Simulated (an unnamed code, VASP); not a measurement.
# Zr2Si4GePd in VASP and in the unnamed code

```xyz
8
Lattice="3.9252 0.0000 0.0000 0.0000 1.8026 9.9088 0.0000 -1.8026 9.9088" Properties=species:S:1:pos:R:3 pbc="T T T"
Zr    0.0000    0.0000   18.4568
Zr    1.9626    0.0000    1.6783
Si    0.0000    0.0000    4.8616
Si    1.9626    0.0000   14.4735
Si    0.0000    0.0000   10.6936
Si    1.9626    0.0000    9.3416
Ge    1.9626    0.0000    6.7074
Pd    0.0000    0.0000   13.0579
```

Alike in both runs: functional PBE; k mesh 4 × 4 × 4; occupations gaussian, width 0.2 eV; no spin polarisation.

The unnamed code relaxed the structure, and its values are those at the end. VASP's run is a single point on that final structure, the one shown.

|  | VASP | unnamed code |
| --- | --- | --- |
| version | VASP 6.6.1 | unnamed code |
| potentials or method | VASP PAW PBE potentials, release 64 (Zr_sv, Si, Ge_d, Pd) | scalar-relativistic, plane waves, PAW |
| plane-wave cutoff (eV) | 500 | 420 |
| valence electrons in the cell | 64 | 72 |

|  | VASP | unnamed code | unnamed code less VASP |
| --- | --- | --- | --- |
| gap on the k mesh at the Fermi level (eV) | none | none | - |
| pressure (GPa) | -0.1 | -0.1 | -0.02 |
| rms of the force components (eV/Å) | 0.009 | 0.009 | -0.0003 |

A gap of «none» marks a metal or a gap that the smearing closes. VASP's potentials hold 64 valence electrons a cell and the unnamed code's 72, so a difference there can come from the potentials and not from the codes.

The k mesh is coarse, so the values compare programs but aren't converged.

How long it took:

|  | VASP | unnamed code |
| --- | --- | --- |
| wall time | not given | 132 s |
| run on | 1 core | 1 thread |
| processor | Intel Xeon 6975P-C (Granite Rapids) | Intel Xeon Platinum 8488C (Sapphire Rapids) |
| launch command | `mpirun -np 1 vasp_std > vasp.out` | `dft run input.yaml --threads 1 --pin off --max-ram 2560MiB --backend cpu --events-out ev --progress --plain --runs-dir out` |

Each time is that of a single run on a host shared with other jobs, which can slow it. The unnamed code's time covers its whole relaxation, of 14 steps. The unnamed code was a development build.
